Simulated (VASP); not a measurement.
**Rh2O (antifluorite type): single point with PBE**

The system is Rh2O (antifluorite type).

```
Rh O
1.0
     0.00000    2.65209    2.65209
     2.65209    0.00000    2.65209
     2.65209    2.65209    0.00000
Rh O
2 1
Direct
  0.25000 0.25000 0.25000
  0.75000 0.75000 0.75000
  0.00000 0.00000 0.00000
```

```
Program                : VASP 6.6.1
Task                   : single point
Functional             : PBE
Potentials or basis    : VASP PAW PBE potentials, release 64 (Rh_pv, O)
Cutoff                 : 520 eV
k mesh                 : 12 × 12 × 12
Occupations            : fermi-dirac, width 0.0612256 eV
Spin                   : no spin polarisation
Dipole correction      : no
Further INCAR settings : ALGO = Normal; EDIFF = 1e-06; NBANDS = 25
```

- Pressure: 8.5 GPa
- Band gap on the k mesh: zero (bands 18 and 19 overlap by 0.59 eV)

Levels at points of the mesh, in eV from the Fermi level:
```
           k point  band 14  band 15  band 16  band 17  band 18  band 19  band 20  band 21  band 22  band 23
(0.00, 0.00, 0.00)    -0.09    -0.09    -0.09    -0.01    -0.01    -0.01     1.44     1.44     9.41     9.41
(0.50, 0.00, 0.00)    -2.08    -2.08    -1.85    -1.85    -1.11     0.78     0.78     1.62     3.93    11.62
(0.50, 0.50, 0.00)    -1.46    -1.46    -0.89    -0.89    -0.49     0.18     1.33     3.38     6.78     8.77
```

Wall time 77 s on 1 thread of AMD EPYC 9755 128-Core Processor (shared host), peak memory 0.16 GiB.

Caveat: the cell stands under pressure.
